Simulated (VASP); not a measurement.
Set up this calculation in VASP 6.6.1, as the native input.

* Task: single point
* Functional: PBE
* Potentials or basis: VASP PAW PBE potentials, release 64 (Si, Cl)
* Cutoff: 500 eV
* k mesh: 6 × 6 × 6
* Occupations: gaussian, width 0.1 eV
* Spin: no spin polarisation
* Dipole correction: no
* Further INCAR settings: ALGO = Normal; EDIFF = 1e-06; NBANDS = 20

The structure of Si4Cl lies in POSCAR:

```
Si4Cl
1.0
   -2.2022769239      2.2022769239      4.5955772880
    2.2022769239     -2.2022769239      4.5955772880
    2.2022769239      2.2022769239     -4.5955772880
Si Cl
4 1
Direct
    0.2500000000      0.7500000000      0.5000000000
    0.7500000000      0.2500000000      0.5000000000
    0.3721624750      0.3721624750      0.0000000000
    0.6278375250      0.6278375250      0.0000000000
    0.0000000000      0.0000000000      0.0000000000
```

The cell was generated, and may not be a known phase.

One way to write it, as run:

INCAR

```
  PREC = Accurate
  ENCUT = 500
  EDIFF = 1E-6
  ISMEAR = 0
  SIGMA = 0.1
  LREAL = F
  LASPH = T
  NELM = 120
  ALGO = Normal
  ISIF = 2
  LWAVE = F
  LCHARG = F
  GGA = PE
  NBANDS = 20
  GGA_COMPAT = F
```

KPOINTS

```
Automatic mesh
0
Gamma
  6 6 6
```

Potentials or basis: VASP PAW PBE potentials, release 64 (Si, Cl).

The run is started by

```bash
$ cat potpaw_PBE.64/Si/POTCAR potpaw_PBE.64/Cl/POTCAR > POTCAR
$ mpirun -np 1 vasp_std > vasp.out
```

It gave:

* Pressure: 0.3 GPa
* Largest force: 0.046 eV/Å
* Band gap on the k mesh: zero (an odd number of electrons rules out a gap without spin polarisation)

Caveat: an odd number of electrons without spin polarisation forces a metal; a magnetic or distorted state may lie lower.

It took 51 s on 1 thread of Intel Xeon 8481C (shared host), peak memory 0.24 GiB.
